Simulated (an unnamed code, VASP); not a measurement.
**MnO: VASP beside the unnamed code**

```
CELL_PARAMETERS angstrom
-2.11504 -2.11504 4.36557
-4.36557 -2.11504 2.11504
-2.11504 -4.36557 2.11504
ATOMIC_POSITIONS crystal
Mn 0.00000 0.00000 0.00000
Mn 0.50000 0.50000 0.50000
O 0.25000 0.25000 0.25000
O 0.75000 0.75000 0.75000
```

Alike in both runs: functional PBE; k mesh 8 × 8 × 8; occupations gaussian, width 0.05 eV; collinear spin.

The unnamed code relaxed the structure, and its values are those at the end. VASP's run is a single point on that final structure, the one shown.

```csv
,VASP,unnamed code
version,VASP 6.6.1,unnamed code
potentials or method,"VASP PAW PBE potentials, release 64 (Mn_pv, O)","scalar-relativistic, plane waves, PAW"
plane-wave cutoff (eV),600,420
valence electrons in the cell,38,42
```

VASP gave:

| Property | Result |
| --- | --- |
| gap on the k mesh at the Fermi level (eV) | 0.88 |
| least direct gap on the mesh (eV) | 1.42 |
| pressure (GPa) | 0.1 |
| net moment per atom (μB) | 0.00 |
| size of the moment on the site where the two differ most (μB) | 4.32 |

Problem. Estimate the unnamed code's values.

Solution. gap on the k mesh at the Fermi level (eV): 0.85; least direct gap on the mesh (eV): 1.41; pressure (GPa): 0.0; net moment per atom (μB): 0.00; size of the moment on the site where the two differ most (μB): 4.04.

Site moments also hang on the region over which each program counts them. VASP's potentials hold 38 valence electrons a cell and the unnamed code's 42, so a difference there can come from the potentials and not from the codes.

How long it took:

- unnamed code: 34 s of wall time on 2 threads of an Intel Xeon Platinum 8175M (Skylake/Cascade Lake), started by `dft run input.yaml --threads 2 --pin off --max-ram 5120MiB --backend cpu --events-out ev --progress --plain --runs-dir out`.

Each time is that of a single run on a shared host, so it is rough. The unnamed code's time covers its whole relaxation, of 7 steps. The unnamed code was a development build.
